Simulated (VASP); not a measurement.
# PdPt2S6 (P-31m) in VASP: single point with PBE

Aim: the single point of PdPt2S6 with PBE.

All numbers are computed with VASP 6.6.1; they aren't measurements. Logs are shortened: lines on timing, memory, paths and dates and some standing lists are left out, and cuts for length are marked.

### 1 The cell of the first run

The structure is trigonal, space group P-31m (No. 162). Conventional cell: a = 6.185 Å, b = 6.185 Å, c = 6.317 Å, α = 90.00°, β = 90.00°, γ = 120.00°. Within 3.2 Å of Pd (site symmetry -3m) lie 6 S at 2.40 Å. Within 3.2 Å of Pt (site symmetry 32) lie 6 S at 2.40 Å. Within 3.3 Å of S (site symmetry m) lie 2 Pt at 2.40 Å and 1 Pd at 2.40 Å and 3 S at 3.21 Å.

### 2 Single point, PBE

INCAR

```
PREC = Accurate ; ENCUT = 520
EDIFF = 1E-6 ; ISMEAR = 0
SIGMA = 0.02 ; LREAL = F
LASPH = T ; NELM = 80
ALGO = Normal ; ISIF = 2
LWAVE = F ; LCHARG = T
GGA = PE ; LELF = T
LVHAR = T ; NBANDS = 43
```

KPOINTS

```
Automatic mesh
0
Gamma
  6 6 4
```

POSCAR

```
PdPt2S6
1.0
    6.1846191178      0.0000000000      0.0000000000
   -3.0923095589      5.3560372687      0.0000000000
    0.0000000000      0.0000000000      6.3169113188
Pd Pt S
1 2 6
Direct
    0.0000000000      0.0000000000      0.0000000000
    0.6666666667      0.3333333333      0.0000000000
    0.3333333333      0.6666666667      0.0000000000
    0.0000000000      0.3337649360      0.1949002977
    0.6662350640      0.6662350640      0.1949002977
    0.3337649360      0.0000000000      0.1949002977
    0.3337649360      0.3337649360      0.8050997023
    0.0000000000      0.6662350640      0.8050997023
    0.6662350640      0.0000000000      0.8050997023
```

Potentials or basis: VASP PAW PBE potentials, release 64 (Pd, Pt, S).

The run is started by

```
$ cat potpaw_PBE.64/Pd/POTCAR potpaw_PBE.64/Pt/POTCAR potpaw_PBE.64/S/POTCAR > POTCAR
$ mpirun -np 1 vasp_std > vasp.out
```

OUTCAR:

```text
PREC = Accurate
   ENCUT = 520
   EDIFF = 1E-6
   ISMEAR = 0
   LREAL = F
   LASPH = T
   NELM = 80
   ISIF = 2
   GGA = PE

 ion  position               nearest neighbor table
   1  0.000  0.000  0.000-   4 2.40   5 2.40   7 2.40   8 2.40   6 2.40   9 2.40
   2  0.667  0.333  0.000-   9 2.40   4 2.40   6 2.40   8 2.40   5 2.40   7 2.40
   3  0.333  0.667  0.000-   6 2.40   8 2.40   9 2.40   4 2.40   7 2.40   5 2.40
   4  0.000  0.334  0.195-   2 2.40   3 2.40   1 2.40
   5  0.666  0.666  0.195-   2 2.40   3 2.40   1 2.40
   6  0.334  0.000  0.195-   3 2.40   2 2.40   1 2.40
   7  0.334  0.334  0.805-   3 2.40   2 2.40   1 2.40
   8  0.000  0.666  0.805-   3 2.40   2 2.40   1 2.40
   9  0.666  0.000  0.805-   2 2.40   3 2.40   1 2.40

  LATTYP: Found a hexagonal cell.
 ALAT       =     6.1846191178
 C/A-ratio  =     1.0213905171

  Lattice vectors:

 A1 = (   6.1846191178,   0.0000000000,   0.0000000000)
 A2 = (  -3.0923095589,   5.3560372687,   0.0000000000)
 A3 = (   0.0000000000,   0.0000000000,   6.3169113188)

Analysis of symmetry for initial positions (statically):
=====================================================================
 Subroutine PRICEL returns:
 Original cell was already a primitive cell.

 Routine SETGRP: Setting up the symmetry group for a
 hexagonal supercell.

 Subroutine GETGRP returns: Found 12 space group operations
 (whereof 12 operations were pure point group operations)
 out of a pool of 24 trial point group operations.

The static configuration has the point symmetry D_3d.

Analysis of symmetry for dynamics (positions and initial velocities):
=====================================================================
 Subroutine PRICEL returns:
 Original cell was already a primitive cell.

 Routine SETGRP: Setting up the symmetry group for a
 hexagonal supercell.

 Subroutine GETGRP returns: Found 12 space group operations
 (whereof 12 operations were pure point group operations)
 out of a pool of 24 trial point group operations.

The dynamic configuration has the point symmetry D_3d.

 Subroutine INISYM returns: Found 12 space group operations
 (whereof 12 operations are pure point group operations),
 and found     1 'primitive' translations

----------------------------------------------------------------------------------------

                                     Primitive cell

  volume of cell :     209.2480

  direct lattice vectors                    reciprocal lattice vectors
     6.184619118  0.000000000  0.000000000     0.161691445  0.093352599  0.000000000
    -3.092309559  5.356037269  0.000000000     0.000000000  0.186705198  0.000000000
     0.000000000  0.000000000  6.316911319     0.000000000  0.000000000  0.158305214

  length of vectors
     6.184619118  6.184619118  6.316911319     0.186705198  0.186705198  0.158305214

  position of ions in fractional coordinates (direct lattice)
     0.000000000  0.000000000  0.000000000
     0.666666667  0.333333333  0.000000000
     0.333333333  0.666666667  0.000000000
     1.000000000  0.333764936  0.194900298
     0.666235064  0.666235064  0.194900298
     0.333764936  0.000000000  0.194900298
     0.333764936  0.333764936  0.805099702
     1.000000000  0.666235064  0.805099702
     0.666235064  0.000000000  0.805099702

  ion indices of the primitive-cell ions
   primitive index   ion index
                 1           1
                 2           2
                 3           3
                 4           4
                 5           5
                 6           6
                 7           7
                 8           8
                 9           9

----------------------------------------------------------------------------------------

 KPOINTS: Automatic mesh

Automatic generation of k-mesh.
 Grid dimensions read from file:
 generate k-points for:    6    6    4

 Generating k-lattice:

  Cartesian coordinates                     Fractional coordinates (reciprocal lattice)
     0.026948574  0.015558767  0.000000000     0.166666667  0.000000000  0.000000000
     0.000000000  0.031117533  0.000000000     0.000000000  0.166666667  0.000000000
     0.000000000  0.000000000  0.039576304     0.000000000  0.000000000  0.250000000

  Length of vectors
     0.031117533  0.031117533  0.039576304

  Shift w.r.t. Gamma in fractional coordinates (k-lattice)
     0.000000000  0.000000000  0.000000000

 Subroutine IBZKPT returns following result:
 ===========================================

 Found     24 irreducible k-points:

 Following reciprocal coordinates:
            Coordinates               Weight
  0.000000  0.000000  0.000000      1.000000
  0.166667  0.000000  0.000000      6.000000
  0.333333 -0.000000  0.000000      6.000000
  0.500000 -0.000000  0.000000      3.000000
  0.166667  0.166667  0.000000      6.000000
  0.333333  0.166667  0.000000     12.000000
[... 16 lines left out ...]
  0.333333  0.166667  0.500000     12.000000
  0.333333  0.333333  0.500000      2.000000
   k-points           NKPTS =     24   k-points in BZ     NKDIM =     24   number of bands    NBANDS=     43
   number of dos      NEDOS =    301   number of ions     NIONS =      9
   total plane-waves  NPLWV = 110592
   dimension x,y,z NGX =    48 NGY =   48 NGZ =   48
   dimension x,y,z NGXF=    96 NGYF=   96 NGZF=   96
   ions per type =               1   2   6
   NGX,Y,Z   is equivalent  to a cutoff of  12.90, 12.90, 12.63 a.u.
   NGXF,Y,Z  is equivalent  to a cutoff of  25.81, 25.81, 25.26 a.u.
 SYSTEM =  unknown system
   PREC   = accura    normal or accurate (medium, high low for compatibility)
   ISTART =      0    job   : 0-new  1-cont  2-samecut
   ICHARG =      2    charge: 1-file 2-atom 10-const
   ISPIN  =      1    spin polarized calculation?
   LNONCOLLINEAR =      F non collinear calculations
   LSORBIT =      F    spin-orbit coupling
   LASPH  =      T    aspherical Exc in radial PAW
   ENCUT  =  520.0 eV  38.22 Ry    6.18 a.u.  11.50 11.50 11.75*2*pi/ulx,y,z
   NELM   =     80;   NELMIN=  2; NELMDL= -5     # of ELM steps
   EDIFF  = 0.1E-05   stopping-criterion for ELM
   LREAL  =      F    real-space projection
   EDIFFG = 0.1E-04   stopping-criterion for IOM
   NSW    =      0    number of steps for IOM
   IBRION =     -1    ionic relax: 0-MD 1-quasi-New 2-CG
   NFREE  =      0    steps in history (QN), initial steepest desc. (CG)
   ISIF   =      2    stress and relaxation
   ISYM   =      2    0-nonsym 1-usesym 2-fastsym
   POTIM  = 0.5000    time-step for ionic-motion
   TEBEG  =    0.0;   TEEND  =   0.0 temperature during run
   PSTRESS=    0.0 pullay stress
   NELECT =      66.0000    total number of electrons
   NUPDOWN=      -1.0000    fix difference up-down
   EMIN   =  10.00;   EMAX   =-10.00  energy-range for DOS
   EFERMI =   0.00;   METHOD = LEGACY
   ISMEAR =     0;   SIGMA  =   0.02  broadening in eV -4-tet -1-fermi 0-gaus
   EFERMI_NEDOS =   21; number of points for ismear=-14 and -15
   IALGO  =     38    algorithm
   IMIX   =      4    mixing-type and parameters
     AMIX     =   0.40;   BMIX     =  1.00
     AMIX_MAG =   1.60;   BMIX_MAG =  1.00
  volume/ion in A,a.u.               =      23.25       156.90
  Fermi-wavevector in a.u.,A,eV,Ry     =   1.114386  2.105884 16.896483  1.241856
  Thomas-Fermi vector in A             =   2.250981
   LORBIT       =      0    0 simple, 1 ext, 2 COOP (PROOUT), +10 PAW based schemes
   GGA     = PE    functional components
   LHFCALC =     F    Hartree Fock is set to
   AEXX    =    0.0000 exact exchange contribution
   IVDW    =     0    specifies the selected vdW correction
   LEPSILON=     F    determine dielectric tensor
   LRPA    =     F    only Hartree local field effects (RPA)
 non-spin polarized calculation
 Gauss-broadening in eV      SIGMA  =   0.02
  energy-cutoff  :      520.00
  volume of cell :      209.25
 maximum number of plane-waves:      5663
 NGX is ok and might be reduce to    48

 number of electron      65.9999998 magnetization

 Free energy of the ion-electron system (eV)
  ---------------------------------------------------
  ext. energy  EPLUGINS =         0.00000000
  ---------------------------------------------------
  free energy    TOTEN  =       -44.92472156 eV

  energy without entropy =      -44.92472156  energy(sigma->0) =      -44.92472156

 E-fermi :   3.4943     XC(G=0):  -9.0557

 val. band max:        3.3751212079   @ k =   0.5000  -0.0000   0.0000
 cond. band min:       4.5418890249   @ k =  -0.1667   0.5000   0.2500
 fundamental gap:      1.1667678170
 Fermi energy:         3.4943047334

 k-point     1 :       0.0000    0.0000    0.0000
  band No.  band energies     occupation
      1     -10.6550      2.00000
      2      -8.8683      2.00000
      3      -8.8683      2.00000
      4      -8.8102      2.00000
      5      -8.8102      2.00000
      6      -8.5175      2.00000
[... 35 lines left out ...]
     42       9.6799      0.00000
     43      10.2460      0.00000

 k-point     2 :       0.1667    0.0000    0.0000
  band No.  band energies     occupation
      1     -10.5479      2.00000
      2      -8.9620      2.00000
      3      -8.9060      2.00000
      4      -8.8517      2.00000
      5      -8.8043      2.00000
      6      -8.5396      2.00000
[... 35 lines left out ...]
     42       9.8539      0.00000
     43      10.2313      0.00000

 k-point     3 :       0.3333   -0.0000    0.0000
  band No.  band energies     occupation
      1     -10.2456      2.00000
      2      -9.3082      2.00000
      3      -9.0276      2.00000
      4      -8.8215      2.00000
      5      -8.7752      2.00000
      6      -8.5985      2.00000
[... 919 lines left out ...]
      6      -8.6948      2.00000
[... 35 lines left out ...]
     42       9.9630      0.00000
     43      10.2248      0.00000

 k-point    24 :       0.3333    0.3333    0.5000
  band No.  band energies     occupation
      1      -9.6145      2.00000
      2      -9.6145      2.00000
      3      -9.4235      2.00000
      4      -8.8024      2.00000
      5      -8.7403      2.00000
      6      -8.7403      2.00000
[... 35 lines left out ...]
     42       9.5228      0.00000
     43      10.5390      0.00000

------------------------ aborting loop because EDIFF is reached ----------------------------------------

  FORCE on cell =-STRESS in cart. coord.  units (eV):
  Direction    XX          YY          ZZ          XY          YZ          ZX
  --------------------------------------------------------------------------------------
  -------------------------------------------------------------------------------------
  Total       -0.4859679     -0.4859679     -0.2695888      0.0000000      0.0000000      0.0000000
  in kB       -3.7209761     -3.7209761     -2.0641965      0.0000000      0.0000000      0.0000000
  external PRESSURE =      -3.1687162 kB  Pullay stress =       0.0000000 kB

 VOLUME and BASIS-vectors are now :
 -----------------------------------------------------------------------------
  energy-cutoff  :      520.00
  volume of cell :      209.25
      direct lattice vectors                 reciprocal lattice vectors
     6.184619118  0.000000000  0.000000000     0.161691445  0.093352599  0.000000000
    -3.092309559  5.356037269  0.000000000     0.000000000  0.186705198  0.000000000
     0.000000000  0.000000000  6.316911319     0.000000000  0.000000000  0.158305214

 POSITION                                       TOTAL-FORCE (eV/Angst)
 -----------------------------------------------------------------------------------
      0.00000      0.00000      0.00000         0.000000     -0.000000      0.000000
      3.09231      1.78535      0.00000         0.000000     -0.000000     -0.000000
     -0.00000      3.57069      0.00000        -0.000000      0.000000      0.000000
     -1.03210      1.78766      1.23117        -0.004464      0.007732     -0.033162
      2.06021      3.56838      1.23117        -0.004464     -0.007732     -0.033162
      2.06421      0.00000      1.23117         0.008928     -0.000000     -0.033162
      1.03210      1.78766      5.08574         0.004464      0.007732      0.033162
     -2.06021      3.56838      5.08574         0.004464     -0.007732      0.033162
      4.12041      0.00000      5.08574        -0.008928      0.000000      0.033162
 -----------------------------------------------------------------------------------
    total drift:                               -0.000000      0.000000     -0.000000

  FREE ENERGIE OF THE ION-ELECTRON SYSTEM (eV)
  ---------------------------------------------------
  free  energy   TOTEN  =       -44.9247215579 eV

  energy  without entropy=      -44.9247215579  energy(sigma->0) =      -44.92472156
```

Run time: 7.3 min. Hardware: 1 thread of Intel Xeon Platinum 8259CL at 2.50GHz (Skylake/Cascade Lake), shared host; peak memory 0.44 GiB.

Results:

```yaml
Free_energy: -44.9247 eV
Pressure: -0.3 GPa
Largest_force: 0.034 eV/Å
Band_gap_on_the_k_mesh: 1.17 eV (least direct gap 1.31 eV)
```

Forces in eV/Å, atoms in the order of the input:
```
Pd   0.000  0.000  0.000
Pt   0.000  0.000  0.000
Pt   0.000  0.000  0.000
S   -0.004  0.008 -0.033
S   -0.004 -0.008 -0.033
S    0.009  0.000 -0.033
S    0.004  0.008  0.033
S    0.004 -0.008  0.033
S   -0.009  0.000  0.033
```

Stress tensor (GPa, compression positive):
```
-0.37  0.00  0.00
 0.00 -0.37  0.00
 0.00  0.00 -0.21
```

Caveat: spin-orbit coupling is left out, which moves the levels of the heavy elements; this functional lacks dispersion, which binds layers or chains, so the pressure and a relaxed spacing across them are unreliable. A k mesh can miss the band edges.
